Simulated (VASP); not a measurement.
# MgO (Fm-3m) in VASP: single point with PBE

Aim: the single point of MgO with PBE.

All numbers are computed with VASP 6.6.1; they aren't measurements. Logs are shortened: lines on timing, memory, paths and dates and some standing lists are left out, and cuts for length are marked.

## Step 1: The cell of the first run

It takes space group Fm-3m (No. 225, cubic). The conventional cell has a = 4.217 Å, b = 4.217 Å, c = 4.217 Å, α = 90.00°, β = 90.00°, γ = 90.00°. Mg (site symmetry m-3m) has 6 O at 2.11 Å within 2.8 Å. Within 2.8 Å of O (site symmetry m-3m) lie 6 Mg at 2.11 Å.

## Step 2: Single point, PBE

INCAR reads:

```
ALGO = Normal
EDIFF = 1E-6
ENCUT = 840
GGA = PE
GGA_COMPAT = False
ISIF = 2
ISMEAR = 0
LASPH = True
LCHARG = False
LREAL = False
LWAVE = False
NBANDS = 15
NELM = 120
PREC = Accurate
SIGMA = 0.02
```

KPOINTS reads:

```
k-points
0
Gamma
  10 10 10
```

POSCAR reads:

```
MgO
1.0
    0.0000000000      2.1085000000      2.1085000000
    2.1085000000      0.0000000000      2.1085000000
    2.1085000000      2.1085000000      0.0000000000
Mg O
1 1
Direct
    0.0000000000      0.0000000000      0.0000000000
    0.5000000000      0.5000000000      0.5000000000
```

Potentials or basis: VASP PAW PBE potentials, release 64 (Mg_sv, O).

The run is started by

```console
$ cat potpaw_PBE.64/Mg_sv/POTCAR potpaw_PBE.64/O/POTCAR > POTCAR
$ mpirun -np 1 vasp_std > vasp.out
```

OUTCAR:

```text
EDIFF = 1E-6
   ENCUT = 840
   GGA = PE
   ISIF = 2
   ISMEAR = 0
   LASPH = True
   LREAL = False
   NELM = 120
   PREC = Accurate

 ion  position               nearest neighbor table
   1  0.000  0.000  0.000-   2 2.11   2 2.11   2 2.11   2 2.11   2 2.11   2 2.11
   2  0.500  0.500  0.500-   1 2.11   1 2.11   1 2.11   1 2.11   1 2.11   1 2.11

  LATTYP: Found a face centered cubic cell.
 ALAT       =     4.2170000000

  Lattice vectors:

 A1 = (   0.0000000000,   2.1085000000,   2.1085000000)
 A2 = (   2.1085000000,   0.0000000000,   2.1085000000)
 A3 = (   2.1085000000,   2.1085000000,   0.0000000000)

Analysis of symmetry for initial positions (statically):
=====================================================================
 Subroutine PRICEL returns:
 Original cell was already a primitive cell.

 Routine SETGRP: Setting up the symmetry group for a
 face centered cubic supercell.

 Subroutine GETGRP returns: Found 48 space group operations
 (whereof 48 operations were pure point group operations)
 out of a pool of 48 trial point group operations.

The static configuration has the point symmetry O_h .

Analysis of symmetry for dynamics (positions and initial velocities):
=====================================================================
 Subroutine PRICEL returns:
 Original cell was already a primitive cell.

 Routine SETGRP: Setting up the symmetry group for a
 face centered cubic supercell.

 Subroutine GETGRP returns: Found 48 space group operations
 (whereof 48 operations were pure point group operations)
 out of a pool of 48 trial point group operations.

The dynamic configuration has the point symmetry O_h .

 Subroutine INISYM returns: Found 48 space group operations
 (whereof 48 operations are pure point group operations),
 and found     1 'primitive' translations

----------------------------------------------------------------------------------------

                                     Primitive cell

  volume of cell :      18.7478

  direct lattice vectors                    reciprocal lattice vectors
     0.000000000  2.108500000  2.108500000    -0.237135404  0.237135404  0.237135404
     2.108500000  0.000000000  2.108500000     0.237135404 -0.237135404  0.237135404
     2.108500000  2.108500000  0.000000000     0.237135404  0.237135404 -0.237135404

  length of vectors
     2.981869296  2.981869296  2.981869296     0.410730569  0.410730569  0.410730569

  position of ions in fractional coordinates (direct lattice)
     0.000000000  0.000000000  0.000000000
     0.500000000  0.500000000  0.500000000

  ion indices of the primitive-cell ions
   primitive index   ion index
                 1           1
                 2           2

----------------------------------------------------------------------------------------

 KPOINTS: k-points

Automatic generation of k-mesh.
 Grid dimensions read from file:
 generate k-points for:   10   10   10

 Generating k-lattice:

  Cartesian coordinates                     Fractional coordinates (reciprocal lattice)
    -0.023713540  0.023713540  0.023713540     0.100000000  0.000000000  0.000000000
     0.023713540 -0.023713540  0.023713540     0.000000000  0.100000000  0.000000000
     0.023713540  0.023713540 -0.023713540     0.000000000  0.000000000  0.100000000

  Length of vectors
     0.041073057  0.041073057  0.041073057

  Shift w.r.t. Gamma in fractional coordinates (k-lattice)
     0.000000000  0.000000000  0.000000000

 Subroutine IBZKPT returns following result:
 ===========================================

 Found     47 irreducible k-points:

 Following reciprocal coordinates:
            Coordinates               Weight
  0.000000  0.000000  0.000000      1.000000
  0.100000  0.000000  0.000000      8.000000
  0.200000  0.000000  0.000000      8.000000
  0.300000  0.000000  0.000000      8.000000
  0.400000  0.000000  0.000000      8.000000
  0.500000  0.000000  0.000000      4.000000
[... 16 lines left out ...]
  0.300000  0.300000  0.000000      6.000000
  0.400000  0.300000  0.000000     24.000000
 [... further k-points ...]
   k-points           NKPTS =     47   k-points in BZ     NKDIM =     47   number of bands    NBANDS=     15
   number of dos      NEDOS =    301   number of ions     NIONS =      2
   total plane-waves  NPLWV =  21952
   dimension x,y,z NGX =    28 NGY =   28 NGZ =   28
   dimension x,y,z NGXF=    56 NGYF=   56 NGZF=   56
   ions per type =               1   1
   NGX,Y,Z   is equivalent  to a cutoff of  15.61, 15.61, 15.61 a.u.
   NGXF,Y,Z  is equivalent  to a cutoff of  31.22, 31.22, 31.22 a.u.
 SYSTEM =  unknown system
   PREC   = accura    normal or accurate (medium, high low for compatibility)
   ISTART =      0    job   : 0-new  1-cont  2-samecut
   ICHARG =      2    charge: 1-file 2-atom 10-const
   ISPIN  =      1    spin polarized calculation?
   LNONCOLLINEAR =      F non collinear calculations
   LSORBIT =      F    spin-orbit coupling
   LASPH  =      T    aspherical Exc in radial PAW
   ENCUT  =  840.0 eV  61.74 Ry    7.86 a.u.   7.05  7.05  7.05*2*pi/ulx,y,z
   NELM   =    120;   NELMIN=  2; NELMDL= -5     # of ELM steps
   EDIFF  = 0.1E-05   stopping-criterion for ELM
   LREAL  =      F    real-space projection
   EDIFFG = 0.1E-04   stopping-criterion for IOM
   NSW    =      0    number of steps for IOM
   IBRION =     -1    ionic relax: 0-MD 1-quasi-New 2-CG
   NFREE  =      0    steps in history (QN), initial steepest desc. (CG)
   ISIF   =      2    stress and relaxation
   ISYM   =      2    0-nonsym 1-usesym 2-fastsym
   POTIM  = 0.5000    time-step for ionic-motion
   TEBEG  =    0.0;   TEEND  =   0.0 temperature during run
   PSTRESS=    0.0 pullay stress
   NELECT =      16.0000    total number of electrons
   NUPDOWN=      -1.0000    fix difference up-down
   EMIN   =  10.00;   EMAX   =-10.00  energy-range for DOS
   EFERMI =   0.00;   METHOD = LEGACY
   ISMEAR =     0;   SIGMA  =   0.02  broadening in eV -4-tet -1-fermi 0-gaus
   EFERMI_NEDOS =   21; number of points for ismear=-14 and -15
   IALGO  =     38    algorithm
   IMIX   =      4    mixing-type and parameters
     AMIX     =   0.40;   BMIX     =  1.00
     AMIX_MAG =   1.60;   BMIX_MAG =  1.00
  volume/ion in A,a.u.               =       9.37        63.26
  Fermi-wavevector in a.u.,A,eV,Ry     =   1.552856  2.934473 32.808574  2.411362
  Thomas-Fermi vector in A             =   2.657171
   LORBIT       =      0    0 simple, 1 ext, 2 COOP (PROOUT), +10 PAW based schemes
   GGA     = PE    functional components
   LHFCALC =     F    Hartree Fock is set to
   AEXX    =    0.0000 exact exchange contribution
   IVDW    =     0    specifies the selected vdW correction
   LEPSILON=     F    determine dielectric tensor
   LRPA    =     F    only Hartree local field effects (RPA)
 non-spin polarized calculation
 Gauss-broadening in eV      SIGMA  =   0.02
  energy-cutoff  :      840.00
  volume of cell :       18.75
 maximum number of plane-waves:      1056
   NGX = 15   NGY = 15   NGZ = 15

 number of electron      15.9999995 magnetization

 Free energy of the ion-electron system (eV)
  ---------------------------------------------------
  ext. energy  EPLUGINS =         0.00000000
  ---------------------------------------------------
  free energy    TOTEN  =       -11.87682440 eV

  energy without entropy =      -11.87682440  energy(sigma->0) =      -11.87682440

 E-fermi :   3.2857     XC(G=0): -11.3734

 val. band max:        2.8901735201   @ k =   0.0000   0.0000   0.0000
 cond. band min:       7.5958943449   @ k =   0.0000   0.0000   0.0000
 fundamental gap:      4.7057208248
 Fermi energy:         3.2856998556

 k-point     1 :       0.0000    0.0000    0.0000
  band No.  band energies     occupation
      1     -69.3901      2.00000
      2     -36.1152      2.00000
      3     -36.1152      2.00000
      4     -36.1152      2.00000
      5     -14.3404      2.00000
      6       2.8902      2.00000
      7       2.8902      2.00000
      8       2.8902      2.00000
      9       7.5959      0.00000
     10      18.6762      0.00000
     11      18.6762      0.00000
     12      18.6762      0.00000
     13      22.5798      0.00000
     14      24.3569      0.00000
     15      24.3569      0.00000

 k-point     2 :       0.1000    0.0000    0.0000
  band No.  band energies     occupation
      1     -69.3891      2.00000
      2     -36.1234      2.00000
      3     -36.1160      2.00000
      4     -36.1160      2.00000
      5     -14.2324      2.00000
      6       2.2407      2.00000
      7       2.8229      2.00000
      8       2.8229      2.00000
      9       8.2239      0.00000
     10      17.4276      0.00000
     11      18.9152      0.00000
     12      18.9152      0.00000
     13      23.6340      0.00000
     14      23.6340      0.00000
     15      24.2344      0.00000

 k-point     3 :       0.2000    0.0000    0.0000
  band No.  band energies     occupation
      1     -69.3868      2.00000
      2     -36.1449      2.00000
      3     -36.1181      2.00000
      4     -36.1181      2.00000
      5     -13.9362      2.00000
      6       0.9257      2.00000
      7       2.6524      2.00000
      8       2.6524      2.00000
      9       9.4199      0.00000
     10      15.9146      0.00000
     11      19.3975      0.00000
     12      19.3975      0.00000
     13      22.9432      0.00000
     14      22.9432      0.00000
     15      25.1458      0.00000
[... 343 lines left out ...]
 k-point    23 :       0.3000    0.3000    0.0000
  band No.  band energies     occupation
      1     -69.3826      2.00000
      2     -36.1649      2.00000
      3     -36.1338      2.00000
      4     -36.1338      2.00000
      5     -13.3499      2.00000
      6      -0.2415      2.00000
      7       1.9622      2.00000
      8       1.9622      2.00000
      9      11.7194      0.00000
     10      13.3217      0.00000
     11      17.3078      0.00000
     12      20.7993      0.00000
     13      20.7993      0.00000
     14      27.0029      0.00000
     15      30.2228      0.00000

 k-point    24 :       0.4000    0.3000    0.0000
  band No.  band energies     occupation
      1     -69.3810      2.00000
      2     -36.1754      2.00000
      3     -36.1393      2.00000
      4     -36.1369      2.00000
      5     -13.1076      2.00000
      6      -0.6576      2.00000
      7       1.5993      2.00000
      8       1.8161      2.00000
      9      12.4449      0.00000
     10      13.0643      0.00000
     11      16.4770      0.00000
     12      21.0409      0.00000
     13      21.2455      0.00000
     14      27.7408      0.00000
     15      29.8177      0.00000

 [... further k-points ...]

------------------------ aborting loop because EDIFF is reached ----------------------------------------

  FORCE on cell =-STRESS in cart. coord.  units (eV):
  Direction    XX          YY          ZZ          XY          YZ          ZX
  --------------------------------------------------------------------------------------
  -------------------------------------------------------------------------------------
  Total        0.4897452      0.4897452      0.4897452     -0.0000000      0.0000000      0.0000000
  in kB       41.8533217     41.8533217     41.8533217     -0.0000000      0.0000000      0.0000000
  external PRESSURE =      41.8533217 kB  Pullay stress =       0.0000000 kB

 VOLUME and BASIS-vectors are now :
 -----------------------------------------------------------------------------
  energy-cutoff  :      840.00
  volume of cell :       18.75
      direct lattice vectors                 reciprocal lattice vectors
     0.000000000  2.108500000  2.108500000    -0.237135404  0.237135404  0.237135404
     2.108500000  0.000000000  2.108500000     0.237135404 -0.237135404  0.237135404
     2.108500000  2.108500000  0.000000000     0.237135404  0.237135404 -0.237135404

 POSITION                                       TOTAL-FORCE (eV/Angst)
 -----------------------------------------------------------------------------------
      0.00000      0.00000      0.00000        -0.000000     -0.000000      0.000000
      2.10850      2.10850      2.10850         0.000000      0.000000     -0.000000
 -----------------------------------------------------------------------------------
    total drift:                                0.000000      0.000000      0.000000

  FREE ENERGIE OF THE ION-ELECTRON SYSTEM (eV)
  ---------------------------------------------------
  free  energy   TOTEN  =       -11.8768244033 eV

  energy  without entropy=      -11.8768244033  energy(sigma->0) =      -11.87682440
```

Run time: 12 s. Hardware: 1 thread of Intel Xeon 6975P-C (Granite Rapids), shared host; peak memory 0.16 GiB.

Results:

- Free energy: -11.8768 eV
- Pressure: 4.2 GPa
- Band gap on the k mesh: 4.71 eV

Caveat: the cell stands under pressure. Expect the measured gap to be larger: semilocal functionals such as PBE lack the derivative discontinuity.
